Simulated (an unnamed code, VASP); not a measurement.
## Ta3N in VASP and in the unnamed code

Contents of INCAR:

```
ALGO     = Normal         # electronic algorithm
EDIFF    = 1E-6           # SCF threshold, eV
ENCUT    = 600            # plane-wave cutoff, eV
GGA      = PS             # functional
GGA_COMPAT= False        
ISIF     = 2              # what is computed and relaxed
ISMEAR   = 0              # smearing method
LASPH    = True           # aspherical terms in the spheres
LCHARG   = True           # write CHGCAR
LELF     = True           # ELF
LREAL    = False          # projectors in reciprocal space
LVHAR    = True         
LWAVE    = False          # write WAVECAR
NBANDS   = 27             # bands
NELM     = 120            # most SCF steps
PREC     = Accurate       # precision mode
SIGMA    = 0.15           # smearing width, eV
```

Contents of KPOINTS:

```
k-points
0
Gamma
  18 18 8
```

File POSCAR:

```
Ta3N
1.0
    3.2405449511      0.0000000000      0.0000000000
   -1.6202724756      2.8063942498      0.0000000000
    0.0000000000      0.0000000000      7.7479221219
Ta N
3 1
Direct
    0.0000000000      0.0000000000      0.5000000000
    0.3333333333      0.6666666667      0.1725859884
    0.6666666667      0.3333333333      0.8274140116
    0.0000000000      0.0000000000      0.0000000000
```

Input for the unnamed code:

```yaml
crystal:
  lattice:
    - [3.2405449511, 0.0, 0.0]
    - [-1.6202724756, 2.8063942498, 0.0]
    - [0.0, 0.0, 7.7479221219]
  atoms:
    - { symbol: Ta, position: [0.0, 0.0, 0.5] }
    - { symbol: Ta, position: [0.3333333333, 0.6666666667, 0.1725859884] }
    - { symbol: Ta, position: [0.6666666667, 0.3333333333, 0.8274140116] }
    - { symbol: "N", position: [0.0, 0.0, 0.0] }
basis:
  ecutwfc: 420
kpoints:
  mp_grid: { grid: [18, 18, 8] }
hamiltonian:
  xc: pbesol
scf:
  occupations: { method: gaussian, width: 0.15 }
  n_extra_bands: 32
output:
  forces: true
  eigenvalues: true
  stress: true
```

Alike in both runs: task single point; functional PBEsol; k mesh 18 × 18 × 8; occupations gaussian, width 0.15 eV; no spin polarisation.

|  | VASP | unnamed code |
| --- | --- | --- |
| version | VASP 6.6.1 | unnamed code |
| potentials or method | VASP PAW PBE potentials, release 64 (Ta_pv, N) | scalar-relativistic, plane waves, PAW |
| plane-wave cutoff (eV) | 600 | 420 |
| valence electrons in the cell | 38 | 44 |

The unnamed code gave:

- gap on the k mesh at the Fermi level (eV): none
- rms of the force components (eV/Å): 0.458

**Question.** What did VASP give for the same quantities?

**Answer.** gap on the k mesh at the Fermi level (eV): none; rms of the force components (eV/Å): 0.445.

VASP's potentials were made for PBE, not for PBEsol. Atom by atom the forces differ by 0.013 eV/Å (rms over components). A gap of «none» marks a metal or a gap that the smearing closes. The functional is the same, so the differences come from potentials, cutoffs and numerics. VASP's potentials hold 38 valence electrons a cell and the unnamed code's 44, so a difference there can come from the potentials and not from the codes.

Spin-orbit coupling is off throughout.

How long it took:

|  | VASP | unnamed code |
| --- | --- | --- |
| wall time | not given | 17 s |
| run on | 1 core | 2 threads |
| processor | virtual AMD Turin | Intel Xeon at 2.7 GHz |
| launch command | `mpirun -np 1 vasp_std > vasp.out` | `dft run input.yaml --threads 2 --pin off --max-ram 5120MiB --backend cpu --events-out ev --progress --plain --runs-dir out` |

Each time is that of a single run on a host shared with other jobs, which can slow it. A time includes anything else that the run computed. The unnamed code was a development build. These times show the scale of the cost.
